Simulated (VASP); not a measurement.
# CoSn (P6/mmm) in VASP: relaxation of cell and atoms with PBE

Aim: the relaxation of cell and atoms of CoSn with PBE.

All numbers are computed with VASP 6.6.1; they aren't measurements. Logs are shortened: lines on timing, memory, paths and dates and some standing lists are left out, and cuts for length are marked.

## (1) The cell of the first run

Symmetry: P6/mmm, No. 191, hexagonal system. The conventional cell has a = 5.302 Å, b = 5.302 Å, c = 4.224 Å, α = 90.00°, β = 90.00°, γ = 120.00°. Within 3.4 Å of Co (site symmetry mmm) lie 6 Sn at 2.61 to 2.65 Å and 4 Co at 2.65 Å. Within 3.4 Å of Sn (site symmetry -6m2) lie 6 Co at 2.61 Å and 3 Sn at 3.06 Å. Sn (site symmetry 6/mmm) has 6 Co at 2.65 Å within 3.5 Å.

## (2) Relaxation of cell and atoms, PBE

INCAR reads:

```
SYSTEM = CoSn
ALGO = Fast
EDIFF = 1E-7
EDIFFG = -0.01
ENCUT = 600
GGA = PE
IBRION = 2
ISIF = 3
ISMEAR = 0
LASPH = .TRUE.
LCHARG = .FALSE.
LREAL = .FALSE.
LWAVE = .FALSE.
NELM = 100
NSW = 100
PREC = Accurate
SIGMA = 0.1
```

KPOINTS reads:

```
k-points
0
G
  12 12 10
  0 0 0
```

POSCAR reads:

```
CoSn
1.0
    5.3020146287      0.0000000000      0.0000000000
   -2.6510073143      4.5916793597      0.0000000000
    0.0000000000      0.0000000000      4.2235157732
Co Sn
3 3
Direct
    0.0000000000      0.5000000000      0.0000000000
    0.5000000000      0.5000000000      0.0000000000
    0.5000000000      0.0000000000      0.0000000000
    0.6666666667      0.3333333333      0.5000000000
    0.3333333333      0.6666666667      0.5000000000
    0.0000000000      0.0000000000      0.0000000000
```

Potentials or basis: VASP PAW PBE potentials, release 64 (Co, Sn_d).

The run is started by

```sh
cat potpaw_PBE.64/Co/POTCAR potpaw_PBE.64/Sn_d/POTCAR > POTCAR
mpirun -np 1 vasp_std > vasp.out
```

OUTCAR:

```text
SYSTEM = CoSn
   EDIFF = 1E-7
   EDIFFG = -0.01
   ENCUT = 600
   GGA = PE
   IBRION = 2
   ISIF = 3
   ISMEAR = 0
   LASPH = .TRUE.
   LREAL = .FALSE.
   NELM = 100
   NSW = 100
   PREC = Accurate

 ion  position               nearest neighbor table
   1  0.000  0.500  0.000-   4 2.61   5 2.61   4 2.61   5 2.61   6 2.65   6 2.65   2 2.65   2 2.65
                             3 2.65   3 2.65
   2  0.500  0.500  0.000-   4 2.61   5 2.61   4 2.61   5 2.61   3 2.65   3 2.65   1 2.65   1 2.65
                             6 2.65   6 2.65
   3  0.500  0.000  0.000-   4 2.61   5 2.61   4 2.61   5 2.61   2 2.65   2 2.65   6 2.65   6 2.65
                             1 2.65   1 2.65
   4  0.667  0.333  0.500-   3 2.61   3 2.61   1 2.61   1 2.61   2 2.61   2 2.61   5 3.06   5 3.06
                             5 3.06   6 3.72   6 3.72   6 3.72   6 3.72   6 3.72   6 3.72
   5  0.333  0.667  0.500-   3 2.61   3 2.61   1 2.61   1 2.61   2 2.61   2 2.61   4 3.06   4 3.06
                             4 3.06   6 3.72   6 3.72   6 3.72   6 3.72   6 3.72   6 3.72
   6  0.000  0.000  0.000-   1 2.65   1 2.65   3 2.65   3 2.65   2 2.65   2 2.65   5 3.72   4 3.72
                             5 3.72   4 3.72   4 3.72   4 3.72   5 3.72   5 3.72   4 3.72   5 3.72

  LATTYP: Found a hexagonal cell.
 ALAT       =     5.3020146287
 C/A-ratio  =     0.7965869710

  Lattice vectors:

 A1 = (   5.3020146287,   0.0000000000,   0.0000000000)
 A2 = (  -2.6510073143,   4.5916793597,   0.0000000000)
 A3 = (   0.0000000000,   0.0000000000,   4.2235157732)

Analysis of symmetry for initial positions (statically):
=====================================================================
 Subroutine PRICEL returns:
 Original cell was already a primitive cell.

 Routine SETGRP: Setting up the symmetry group for a
 hexagonal supercell.

 Subroutine GETGRP returns: Found 24 space group operations
 (whereof 24 operations were pure point group operations)
 out of a pool of 24 trial point group operations.

The static configuration has the point symmetry D_6h.

Analysis of symmetry for dynamics (positions and initial velocities):
=====================================================================
 Subroutine PRICEL returns:
 Original cell was already a primitive cell.

 Routine SETGRP: Setting up the symmetry group for a
 hexagonal supercell.

 Subroutine GETGRP returns: Found 24 space group operations
 (whereof 24 operations were pure point group operations)
 out of a pool of 24 trial point group operations.

The dynamic configuration has the point symmetry D_6h.
[... 116 lines left out ...]
   TEBEG  =    0.0;   TEEND  =   0.0 temperature during run
   PSTRESS=    0.0 pullay stress
   NELECT =      69.0000    total number of electrons
   NUPDOWN=      -1.0000    fix difference up-down
   EMIN   =  10.00;   EMAX   =-10.00  energy-range for DOS
   EFERMI =   0.00;   METHOD = LEGACY
   ISMEAR =     0;   SIGMA  =   0.10  broadening in eV -4-tet -1-fermi 0-gaus
   EFERMI_NEDOS =   21; number of points for ismear=-14 and -15
   IALGO  =     68    algorithm
   IMIX   =      4    mixing-type and parameters
     AMIX     =   0.40;   BMIX     =  1.00
     AMIX_MAG =   1.60;   BMIX_MAG =  1.00
  volume/ion in A,a.u.               =      17.14       115.65
  Fermi-wavevector in a.u.,A,eV,Ry     =   1.433273  2.708494 27.950070  2.054272
  Thomas-Fermi vector in A             =   2.552809
   LORBIT       =      0    0 simple, 1 ext, 2 COOP (PROOUT), +10 PAW based schemes
   GGA     = PE    functional components
   LHFCALC =     F    Hartree Fock is set to
   AEXX    =    0.0000 exact exchange contribution
   IVDW    =     0    specifies the selected vdW correction
   LEPSILON=     F    determine dielectric tensor
   LRPA    =     F    only Hartree local field effects (RPA)
 conjugate gradient relaxation of ions
 non-spin polarized calculation
 RMM-DIIS sequential band-by-band and
 Gauss-broadening in eV      SIGMA  =   0.10
  energy-cutoff  :      600.00
  volume of cell :      102.82
 maximum number of plane-waves:      3461
   NGX = 21   NGY = 21   NGZ = 17

--------------------------------------- Ionic step        1  -------------------------------------------

 number of electron      69.0000008 magnetization

 Free energy of the ion-electron system (eV)
  ---------------------------------------------------
  ext. energy  EPLUGINS =         0.00000000
  ---------------------------------------------------
  free energy    TOTEN  =       -33.25519965 eV

  energy without entropy =      -33.24419957  energy(sigma->0) =      -33.24969961

------------------------ aborting loop because EDIFF is reached ----------------------------------------

  FORCE on cell =-STRESS in cart. coord.  units (eV):
  Direction    XX          YY          ZZ          XY          YZ          ZX
  --------------------------------------------------------------------------------------
  -------------------------------------------------------------------------------------
  Total       -0.1945953     -0.1945953      0.1681268     -0.0000000      0.0000000      0.0000000
  in kB       -3.0321891     -3.0321891      2.6197568     -0.0000000      0.0000000      0.0000000
  external PRESSURE =      -1.1482071 kB  Pullay stress =       0.0000000 kB
[... 147 lines left out ...]
--------------------------------------- Ionic step        5  -------------------------------------------

 number of electron      69.0000013 magnetization

 Free energy of the ion-electron system (eV)
  ---------------------------------------------------
  ext. energy  EPLUGINS =         0.00000000
  ---------------------------------------------------
  free energy    TOTEN  =       -33.25559451 eV

  energy without entropy =      -33.24431464  energy(sigma->0) =      -33.24995457

 E-fermi :   9.7679     XC(G=0): -11.7074

 val. band max:        9.7668882429   @ k =   0.2500   0.0833   0.3000
 cond. band min:       9.7811291151   @ k =   0.0000   0.0000   0.4000
 fundamental gap:      0.0142408721
 Fermi energy:         9.7678820851

 k-point     1 :       0.0000    0.0000    0.0000
  band No.  band energies     occupation
      1     -11.7492      2.00000
      2     -11.6372      2.00000
      3     -11.6372      2.00000
      4     -11.6158      2.00000
      5     -11.6158      2.00000
      6     -11.5136      2.00000
[... 1045 lines left out ...]
     40      13.0646      0.00000
     41      13.7405      0.00000

 [... further k-points ...]

------------------------ aborting loop because EDIFF is reached ----------------------------------------

  FORCE on cell =-STRESS in cart. coord.  units (eV):
  Direction    XX          YY          ZZ          XY          YZ          ZX
  --------------------------------------------------------------------------------------
  -------------------------------------------------------------------------------------
  Total       -0.0000933     -0.0000933      0.0024171     -0.0000000      0.0000000      0.0000000
  in kB       -0.0014555     -0.0014555      0.0377019     -0.0000000      0.0000000      0.0000000
  external PRESSURE =       0.0115970 kB  Pullay stress =       0.0000000 kB
[... 21 lines left out ...]
  FREE ENERGIE OF THE ION-ELECTRON SYSTEM (eV)
  ---------------------------------------------------
  free  energy   TOTEN  =       -33.2555945075 eV

  energy  without entropy=      -33.2443146392  energy(sigma->0) =      -33.24995457

 reached required accuracy - stopping structural energy minimisation
```

OSZICAR:

```text
N       E                     dE             d eps       ncg     rms          rms(c)
DAV:   1     0.725365932616E+03    0.72537E+03   -0.34801E+04  9390   0.289E+03
DAV:   2     0.756308440344E+02   -0.64974E+03   -0.63585E+03  9348   0.687E+02
[... 51 lines left out ...]
RMM:   2    -0.332560978401E+02   -0.19376E-03   -0.29662E-03  9427   0.445E-01    0.167E-01
RMM:   3    -0.332556272289E+02    0.47061E-03   -0.13214E-03  9403   0.320E-01    0.413E-02
RMM:   4    -0.332555925000E+02    0.34729E-04   -0.78598E-05 10182   0.722E-02    0.951E-03
RMM:   5    -0.332555936352E+02   -0.11352E-05   -0.15986E-05 13397   0.281E-02    0.444E-03
RMM:   6    -0.332555944575E+02   -0.82231E-06   -0.26862E-06 12244   0.114E-02    0.226E-03
RMM:   7    -0.332555945075E+02   -0.49993E-07   -0.64450E-07  8532   0.498E-03
   5 F= -.33255595E+02 E0= -.33249955E+02  d E =-.188923E-04
```

CONTCAR:

```text
CoSn
   1.00000000000000
     5.2950703627340339   -0.0000000000000756    0.0000000000000000
    -2.6475351813171475    4.5856654489628399   -0.0000000000000000
     0.0000000000000000    0.0000000000000000    4.2303015916929159
  Co              Sn
     3     3
Direct
     0.0000000000000000    0.5000000000000000    0.0000000000000000
     0.5000000000000000    0.5000000000000000    0.0000000000000000
     0.5000000000000000    1.0000000000000000    0.0000000000000000
     0.6666666667000030    0.3333333332999970    0.5000000000000000
     0.3333333332999970    0.6666666667000030    0.5000000000000000
     0.0000000000000000    1.0000000000000000    0.0000000000000000

  0.00000000E+00  0.00000000E+00  0.00000000E+00
  0.00000000E+00  0.00000000E+00  0.00000000E+00
  0.00000000E+00  0.00000000E+00  0.00000000E+00
  0.00000000E+00  0.00000000E+00  0.00000000E+00
  0.00000000E+00  0.00000000E+00  0.00000000E+00
  0.00000000E+00  0.00000000E+00  0.00000000E+00
```

Run time: 54 min. Hardware: 1 thread of Oxide Virtual Turin-like, shared host; peak memory 0.56 GiB.

Results:

```yaml
Free_energy: -33.2556 eV
Relaxed_volume: 17.12 Å³/atom
Relaxed_cell: a = 5.295 Å, b = 5.295 Å, c = 4.230 Å, α = 90.00°, β = 90.00°, γ = 120.00°
Space_group_after_relaxing_to_0.1_Å: P6/mmm (No. 191)
Energy_gained_by_relaxing: 0.1 meV/atom
Ionic_steps: 5
Pressure_after_relaxing: 0.0 GPa
Band_gap_on_the_k_mesh: zero (an odd number of electrons rules out a gap without spin polarisation)
```

Step by step:
```
step  energy change (eV)  largest force (eV/Å)  pressure (GPa)  volume (Å³)
   1              0.0000                0.0000           -0.11       102.82
   2             -0.0004                0.0000            0.11       102.64
   3             -0.0004                0.0000            0.09       102.66
   4             -0.0004                0.0000           -0.07       102.77
   5             -0.0004                0.0000            0.00       102.72
```

Final structure:
```yaml
crystal:
  lattice:
    - [5.29507, 0.00000, 0.00000]
    - [-2.64754, 4.58567, 0.00000]
    - [0.00000, 0.00000, 4.23030]
  atoms:
    - { symbol: Co, position: [0.00000, 0.50000, 0.00000] }
    - { symbol: Co, position: [0.50000, 0.50000, 0.00000] }
    - { symbol: Co, position: [0.50000, 0.00000, 0.00000] }
    - { symbol: Sn, position: [0.66667, 0.33333, 0.50000] }
    - { symbol: Sn, position: [0.33333, 0.66667, 0.50000] }
    - { symbol: Sn, position: [0.00000, 0.00000, 0.00000] }
```

Caveat: spin-orbit coupling is left out, which moves the levels of the heavy elements; the run has no spin polarisation. Spin polarisation is off, so any magnetic state and its effect on volume and gap are missing.
